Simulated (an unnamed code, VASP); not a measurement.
Two plane-wave programs on BAs

Contents of POSCAR:

```
BAs
1.0
   -0.0569994677      2.4066241645      2.4066241645
    2.4066241645     -0.0569994677      2.4066241645
    2.4066241645      2.4066241645     -0.0569994677
B As
1 1
Direct
   -0.0008363756     -0.0008363756     -0.0008363756
    0.2508363756      0.2508363756      0.2508363756
```

Contents of INCAR.step1:

```
ALGO = Normal
EDIFF = 1E-4
ENCUT = 520
GGA = PE
ISMEAR = 0
LASPH = True
LCHARG = False
LREAL = False
LWAVE = True
NBANDS = 11
NELM = 80
PREC = Accurate
SIGMA = 0.01
```

The input INCAR.step2:

```
ALGO = Normal
EDIFF = 1E-7
ENCUT = 520
ISIF = 2
ISMEAR = 0
ISTART = 1
LASPH = True
LCHARG = False
LMIXTAU = True
LREAL = False
LWAVE = False
METAGGA = R2SCAN
NBANDS = 11
NELM = 80
PREC = Accurate
SIGMA = 0.01
```

Contents of KPOINTS:

```
k-points
0
Gamma
  10 10 10
```

Input for the unnamed code:

```yaml
crystal:
  lattice:
    - [-0.0569994677, 2.4066241645, 2.4066241645]
    - [2.4066241645, -0.0569994677, 2.4066241645]
    - [2.4066241645, 2.4066241645, -0.0569994677]
  atoms:
    - { symbol: B, position: [-0.0008363756, -0.0008363756, -0.0008363756] }
    - { symbol: As, position: [0.2508363756, 0.2508363756, 0.2508363756] }
kpoints:
  mp_grid: { grid: [10, 10, 10] }
  band_path:
    path:
      - [0.0, 0.0, 0.0]
      - [-0.5, -0.5, 0.0]
      - [-0.375, -0.375, 0.25]
      - [-0.375, 0.0, 0.375]
      - [0.0, 0.0, 0.5]
      - [-0.5, -0.25, 0.25]
      - [0.0, 0.408854, 0.408854]
    npoints: 1
hamiltonian:
  xc: r2scan
scf:
  occupations: { method: fixed }
  n_extra_bands: 4
output:
  forces: true
  stress: true
  eigenvalues: true
```

Change from the starting cell: epitaxial_111 strain +3.0%.

Alike in both runs: task single point; functional r2SCAN; k mesh 10 × 10 × 10; no spin polarisation.

|  | VASP | unnamed code |
| --- | --- | --- |
| version | VASP 6.6.1 | unnamed code |
| potentials or method | VASP PAW PBE potentials, release 64 (B, As) | plane waves, PAW |
| plane-wave cutoff (eV) | 520 | 500 |
| occupations | gaussian, width 0.01 eV | fixed |
| valence electrons in the cell | 8 | 18 |

|  | VASP | unnamed code | unnamed code less VASP |
| --- | --- | --- | --- |
| gap on the k mesh at the Fermi level (eV) | 1.26 | 1.26 | -0.002 |
| pressure (GPa) | -6.4 | -6.6 | -0.14 |
| traceless stress, the component that is largest in VASP (GPa) | 3.31 | 3.30 | -0.014 |
| rms of the force components (eV/Å) | 0.003 | 0.001 | -0.0025 |

VASP's potentials were made for PBE, not for r2SCAN. Atom by atom the forces differ by 0.003 eV/Å (rms over components). VASP's potentials hold 8 valence electrons a cell and the unnamed code's 18, so a difference there can come from the potentials and not from the codes.

Cost of the runs:

|  | unnamed code | VASP |
| --- | --- | --- |
| wall time | 4 s | not given |
| run on | 2 threads | 1 core |
| processor | AMD EPYC 7R13 (Zen 3) | Intel Xeon 6975P-C (Granite Rapids) |
| launch command | `dft run input.yaml --threads 2 --pin off --max-ram 29491MiB --backend cpu --events-out ev --progress --plain --runs-dir out` | `mpirun -np 1 vasp_std > vasp.out` |

Each time is that of a single run on a shared host, so it is rough. A time includes anything else that the run computed. The unnamed code was a development build. These times show the scale of the cost.
